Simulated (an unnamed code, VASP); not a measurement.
**One calculation of Ta5Si, two programs**

```xyz
6
Lattice="4.5200 0.0000 0.0000 -2.2600 3.9144 0.0000 0.0000 0.0000 5.5000" Properties=species:S:1:pos:R:3 pbc="T T T"
Ta    0.0000    0.0000    2.7500
Ta    2.2600    1.3048    3.6668
Ta    2.2600    1.3048    0.9168
Ta    0.0000    2.6096    1.8331
Ta    0.0000    2.6096    4.5831
Si    0.0000    0.0000    0.0000
```

Alike in both runs: task relaxation of cell and atoms; functional PBE; k mesh 4 × 4 × 3; occupations gaussian, width 0.2 eV; no spin polarisation.

|  | VASP | unnamed code |
| --- | --- | --- |
| version | VASP 6.6.1 | unnamed code |
| potentials or method | VASP PAW PBE potentials, release 64 (Ta_pv, Si) | scalar-relativistic, plane waves, PAW |
| plane-wave cutoff (eV) | 600 | 420 |
| valence electrons in the cell | 59 | 69 |

VASP gave:

* gap on the k mesh at the Fermi level, each at its own relaxed structure (eV): none
* relaxed volume (Å³/atom): 17.43
* relaxed length of the cell vector where the two differ most in proportion (Å): 4.648

**Question.** Estimate the unnamed code's values.

**Answer.** gap on the k mesh at the Fermi level, each at its own relaxed structure (eV): none; relaxed volume (Å³/atom): 17.34; relaxed length of the cell vector where the two differ most in proportion (Å): 4.635.

A gap of «none» marks a metal or a gap that the smearing closes. VASP's potentials hold 59 valence electrons a cell and the unnamed code's 69, so a difference there can come from the potentials and not from the codes.

The k mesh is coarse, so the values compare programs but aren't converged. Neither program's run includes spin-orbit coupling.

Time and hardware:

|  | VASP | unnamed code |
| --- | --- | --- |
| wall time | not given | 8.6 s |
| run on | 1 core | 1 thread |
| processor | Intel Xeon 6975P-C (Granite Rapids) | Intel Xeon Platinum 8488C (Sapphire Rapids) |
| launch command | `mpirun -np 1 vasp_std > vasp.out` | `dft run input.yaml --threads 1 --pin off --max-ram 2560MiB --backend cpu --events-out ev --progress --plain --runs-dir out` |

Each run was timed once on a host shared with other jobs, which can slow it. The unnamed code's time covers its whole relaxation, of 5 steps. The unnamed code was a development build.
